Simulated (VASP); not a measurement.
# Y2Te (I4/mmm) in VASP: single point with PBE

Aim: the single point of Y2Te with PBE.

All numbers are computed with VASP 6.6.1; they aren't measurements. Logs are shortened: lines on timing, memory, paths and dates and some standing lists are left out, and cuts for length are marked.

## (1) The cell of the first run

The structure is tetragonal, space group I4/mmm (No. 139). The conventional cell has a = 3.877 Å, b = 3.877 Å, c = 11.572 Å, α = 90.00°, β = 90.00°, γ = 90.00°. Within 4.3 Å of Y (site symmetry 4mm) lie 5 Te at 3.28 to 3.99 Å and 9 Y at 3.51 to 3.88 Å. Within 4.3 Å of Te (site symmetry 4/mmm) lie 10 Y at 3.28 to 3.99 Å and 4 Te at 3.88 Å.

## (2) Single point, PBE

File INCAR:

```
PREC = Accurate
ENCUT = 520
EDIFF = 1E-6
ISMEAR = 0
SIGMA = 0.1
LREAL = F
LASPH = T
NELM = 100
ALGO = Fast
ISIF = 2
LWAVE = F
LCHARG = F
GGA = PE
NBANDS = 21
```

File KPOINTS:

```
Automatic mesh
0
Gamma
  16 16 16
```

File POSCAR:

```
Y2Te
1.0
   -1.9387207114      1.9387207114      5.7859400180
    1.9387207114     -1.9387207114      5.7859400180
    1.9387207114      1.9387207114     -5.7859400180
Y Te
2 1
Direct
    0.6555258749      0.6555258749      0.0000000000
    0.3444741251      0.3444741251      0.0000000000
    0.0000000000      0.0000000000      0.0000000000
```

Potentials or basis: VASP PAW PBE potentials, release 64 (Y_sv, Te).

Command:

```sh
> cat potpaw_PBE.64/Y_sv/POTCAR potpaw_PBE.64/Te/POTCAR > POTCAR
> mpirun -np 1 vasp_std > vasp.out
```

OUTCAR:

```text
PREC = Accurate
   ENCUT = 520
   EDIFF = 1E-6
   ISMEAR = 0
   LREAL = F
   LASPH = T
   NELM = 100
   ISIF = 2
   GGA = PE

 ion  position               nearest neighbor table
   1  0.656  0.656  0.000-   3 3.28   3 3.28   3 3.28   3 3.28   2 3.51   2 3.51   2 3.51   2 3.51
                             2 3.60   3 3.99
   2  0.344  0.344  0.000-   3 3.28   3 3.28   3 3.28   3 3.28   1 3.51   1 3.51   1 3.51   1 3.51
                             1 3.60   3 3.99
   3  0.000  0.000  0.000-   1 3.28   1 3.28   1 3.28   2 3.28   1 3.28   2 3.28   2 3.28   2 3.28
                             1 3.99   2 3.99

  LATTYP: Found a body centered tetragonal cell.
 ALAT       =     3.8774414228
 C/A-ratio  =     2.9844113100

  Lattice vectors:

 A1 = (  -1.9387207114,   1.9387207114,   5.7859400180)
 A2 = (   1.9387207114,  -1.9387207114,   5.7859400180)
 A3 = (   1.9387207114,   1.9387207114,  -5.7859400180)

Analysis of symmetry for initial positions (statically):
=====================================================================
 Subroutine PRICEL returns:
 Original cell was already a primitive cell.

 Routine SETGRP: Setting up the symmetry group for a
 body centered tetragonal supercell.

 Subroutine GETGRP returns: Found 16 space group operations
 (whereof 16 operations were pure point group operations)
 out of a pool of 16 trial point group operations.

The static configuration has the point symmetry D_4h.

Analysis of symmetry for dynamics (positions and initial velocities):
=====================================================================
 Subroutine PRICEL returns:
 Original cell was already a primitive cell.

 Routine SETGRP: Setting up the symmetry group for a
 body centered tetragonal supercell.

 Subroutine GETGRP returns: Found 16 space group operations
 (whereof 16 operations were pure point group operations)
 out of a pool of 16 trial point group operations.

The dynamic configuration has the point symmetry D_4h.

 Subroutine INISYM returns: Found 16 space group operations
 (whereof 16 operations are pure point group operations),
 and found     1 'primitive' translations

----------------------------------------------------------------------------------------

                                     Primitive cell

  volume of cell :      86.9890

  direct lattice vectors                    reciprocal lattice vectors
    -1.938720711  1.938720711  5.785940018     0.000000000  0.257902026  0.086416382
     1.938720711 -1.938720711  5.785940018     0.257902026  0.000000000  0.086416382
     1.938720711  1.938720711 -5.785940018     0.257902026  0.257902026  0.000000000

  length of vectors
     6.402685209  6.402685209  6.402685209     0.271994938  0.271994938  0.364728543

  position of ions in fractional coordinates (direct lattice)
     0.655525875  0.655525875  0.000000000
     0.344474125  0.344474125  0.000000000
     0.000000000  0.000000000  0.000000000

  ion indices of the primitive-cell ions
   primitive index   ion index
                 1           1
                 2           2
                 3           3

----------------------------------------------------------------------------------------

 KPOINTS: Automatic mesh

Automatic generation of k-mesh.
 Grid dimensions read from file:
 generate k-points for:   16   16   16

 Generating k-lattice:

  Cartesian coordinates                     Fractional coordinates (reciprocal lattice)
     0.000000000  0.016118877  0.005401024     0.062500000  0.000000000  0.000000000
     0.016118877  0.000000000  0.005401024     0.000000000  0.062500000  0.000000000
     0.016118877  0.016118877  0.000000000     0.000000000  0.000000000  0.062500000

  Length of vectors
     0.016999684  0.016999684  0.022795534

  Shift w.r.t. Gamma in fractional coordinates (k-lattice)
     0.000000000  0.000000000  0.000000000

 Subroutine IBZKPT returns following result:
 ===========================================

 Found    349 irreducible k-points:

 Following reciprocal coordinates:
            Coordinates               Weight
  0.000000  0.000000  0.000000      1.000000
  0.062500  0.000000  0.000000      8.000000
  0.125000  0.000000  0.000000      8.000000
  0.187500  0.000000  0.000000      8.000000
  0.250000  0.000000  0.000000      8.000000
  0.312500 -0.000000  0.000000      8.000000
[... 16 lines left out ...]
 -0.125000  0.062500  0.000000     16.000000
 -0.062500  0.062500  0.000000      4.000000
 [... further k-points ...]
   k-points           NKPTS =    349   k-points in BZ     NKDIM =    349   number of bands    NBANDS=     21
   number of dos      NEDOS =    301   number of ions     NIONS =      3
   total plane-waves  NPLWV = 110592
   dimension x,y,z NGX =    48 NGY =   48 NGZ =   48
   dimension x,y,z NGXF=    96 NGYF=   96 NGZF=   96
   ions per type =               2   1
   NGX,Y,Z   is equivalent  to a cutoff of  12.46, 12.46, 12.46 a.u.
   NGXF,Y,Z  is equivalent  to a cutoff of  24.93, 24.93, 24.93 a.u.
 SYSTEM =  unknown system
   PREC   = accura    normal or accurate (medium, high low for compatibility)
   ISTART =      0    job   : 0-new  1-cont  2-samecut
   ICHARG =      2    charge: 1-file 2-atom 10-const
   ISPIN  =      1    spin polarized calculation?
   LNONCOLLINEAR =      F non collinear calculations
   LSORBIT =      F    spin-orbit coupling
   LASPH  =      T    aspherical Exc in radial PAW
   ENCUT  =  520.0 eV  38.22 Ry    6.18 a.u.  11.90 11.90 11.90*2*pi/ulx,y,z
   NELM   =    100;   NELMIN=  2; NELMDL= -5     # of ELM steps
   EDIFF  = 0.1E-05   stopping-criterion for ELM
   LREAL  =      F    real-space projection
   EDIFFG = 0.1E-04   stopping-criterion for IOM
   NSW    =      0    number of steps for IOM
   IBRION =     -1    ionic relax: 0-MD 1-quasi-New 2-CG
   NFREE  =      0    steps in history (QN), initial steepest desc. (CG)
   ISIF   =      2    stress and relaxation
   ISYM   =      2    0-nonsym 1-usesym 2-fastsym
   POTIM  = 0.5000    time-step for ionic-motion
   TEBEG  =    0.0;   TEEND  =   0.0 temperature during run
   PSTRESS=    0.0 pullay stress
   NELECT =      28.0000    total number of electrons
   NUPDOWN=      -1.0000    fix difference up-down
   EMIN   =  10.00;   EMAX   =-10.00  energy-range for DOS
   EFERMI =   0.00;   METHOD = LEGACY
   ISMEAR =     0;   SIGMA  =   0.10  broadening in eV -4-tet -1-fermi 0-gaus
   EFERMI_NEDOS =   21; number of points for ismear=-14 and -15
   IALGO  =     68    algorithm
   IMIX   =      4    mixing-type and parameters
     AMIX     =   0.40;   BMIX     =  1.00
     AMIX_MAG =   1.60;   BMIX_MAG =  1.00
  volume/ion in A,a.u.               =      29.00       195.68
  Fermi-wavevector in a.u.,A,eV,Ry     =   1.121948  2.120174 17.126567  1.258767
  Thomas-Fermi vector in A             =   2.258605
   LORBIT       =      0    0 simple, 1 ext, 2 COOP (PROOUT), +10 PAW based schemes
   GGA     = PE    functional components
   LHFCALC =     F    Hartree Fock is set to
   AEXX    =    0.0000 exact exchange contribution
   IVDW    =     0    specifies the selected vdW correction
   LEPSILON=     F    determine dielectric tensor
   LRPA    =     F    only Hartree local field effects (RPA)
 non-spin polarized calculation
 RMM-DIIS sequential band-by-band and
 Gauss-broadening in eV      SIGMA  =   0.10
  energy-cutoff  :      520.00
  volume of cell :       86.99
 maximum number of plane-waves:      2366
   NGX = 23   NGY = 23   NGZ = 23

 number of electron      28.0000001 magnetization

 Free energy of the ion-electron system (eV)
  ---------------------------------------------------
  ext. energy  EPLUGINS =         0.00000000
  ---------------------------------------------------
  free energy    TOTEN  =       -18.42028891 eV

  energy without entropy =      -18.40970922  energy(sigma->0) =      -18.41499907

 E-fermi :   5.4903     XC(G=0):  -9.9115

 val. band max:        5.4817394019   @ k =   0.3750   0.3750   0.0000
 cond. band min:       5.4903535605   @ k =  -0.4375   0.1875   0.1250
 fundamental gap:      0.0086141586
 Fermi energy:         5.4903361983

 k-point     1 :       0.0000    0.0000    0.0000
  band No.  band energies     occupation
      1     -37.4815      2.00000
      2     -37.4158      2.00000
      3     -17.7148      2.00000
      4     -17.4224      2.00000
      5     -17.4224      2.00000
      6     -17.3245      2.00000
[... 13 lines left out ...]
     20       8.0500      0.00000
     21       9.5111      0.00000

 k-point     2 :       0.0625    0.0000    0.0000
  band No.  band energies     occupation
      1     -37.4806      2.00000
      2     -37.4161      2.00000
      3     -17.7121      2.00000
      4     -17.4337      2.00000
      5     -17.4206      2.00000
      6     -17.3200      2.00000
[... 13 lines left out ...]
     20       8.1337      0.00000
     21       9.4103      0.00000

 k-point     3 :       0.1250    0.0000    0.0000
  band No.  band energies     occupation
      1     -37.4779      2.00000
      2     -37.4170      2.00000
      3     -17.7048      2.00000
      4     -17.4612      2.00000
      5     -17.4154      2.00000
      6     -17.3134      2.00000
[... 13 lines left out ...]
     20       8.2640      0.00000
     21       9.2399      0.00000
[... 457 lines left out ...]
 k-point    23 :      -0.1250    0.0625    0.0000
  band No.  band energies     occupation
      1     -37.4774      2.00000
      2     -37.4169      2.00000
      3     -17.7054      2.00000
      4     -17.4582      2.00000
      5     -17.4250      2.00000
      6     -17.3116      2.00000
[... 13 lines left out ...]
     20       8.1828      0.00000
     21       9.1733      0.00000

 k-point    24 :      -0.0625    0.0625    0.0000
  band No.  band energies     occupation
      1     -37.4799      2.00000
      2     -37.4162      2.00000
      3     -17.7112      2.00000
      4     -17.4337      2.00000
      5     -17.4288      2.00000
      6     -17.3141      2.00000
[... 13 lines left out ...]
     20       8.1489      0.00000
     21       9.3532      0.00000

 [... further k-points ...]

------------------------ aborting loop because EDIFF is reached ----------------------------------------

  FORCE on cell =-STRESS in cart. coord.  units (eV):
  Direction    XX          YY          ZZ          XY          YZ          ZX
  --------------------------------------------------------------------------------------
  -------------------------------------------------------------------------------------
  Total       -0.0225154     -0.0225154     -0.0167319      0.0000000      0.0000000     -0.0000000
  in kB       -0.4146924     -0.4146924     -0.3081713      0.0000000      0.0000000     -0.0000000
  external PRESSURE =      -0.3791854 kB  Pullay stress =       0.0000000 kB

 VOLUME and BASIS-vectors are now :
 -----------------------------------------------------------------------------
  energy-cutoff  :      520.00
  volume of cell :       86.99
      direct lattice vectors                 reciprocal lattice vectors
    -1.938720711  1.938720711  5.785940018     0.000000000  0.257902026  0.086416382
     1.938720711 -1.938720711  5.785940018     0.257902026  0.000000000  0.086416382
     1.938720711  1.938720711 -5.785940018     0.257902026  0.257902026  0.000000000

 POSITION                                       TOTAL-FORCE (eV/Angst)
 -----------------------------------------------------------------------------------
      0.00000      0.00000      7.58567         0.000000      0.000000      0.004356
      0.00000      0.00000      3.98621         0.000000      0.000000     -0.004356
      0.00000      0.00000      0.00000        -0.000000     -0.000000      0.000000
 -----------------------------------------------------------------------------------
    total drift:                               -0.000000     -0.000000      0.000000

  FREE ENERGIE OF THE ION-ELECTRON SYSTEM (eV)
  ---------------------------------------------------
  free  energy   TOTEN  =       -18.4202889111 eV

  energy  without entropy=      -18.4097092212  energy(sigma->0) =      -18.41499907
```

Run time: 18 min. Hardware: 1 thread of AMD EPYC 9R45 (Zen 5), shared host; peak memory 0.82 GiB.

What came out:

- Free energy: -18.4203 eV
- Pressure: 0.0 GPa
- Largest force: 0.004 eV/Å
- Band gap on the k mesh: zero (bands 14 and 15 overlap by 0.33 eV)

Forces on the atoms (eV/Å):
```
Y    0.000  0.000  0.004
Y    0.000  0.000 -0.004
Te   0.000  0.000  0.000
```

Caveat: spin-orbit coupling is left out, which moves the levels of the heavy elements.
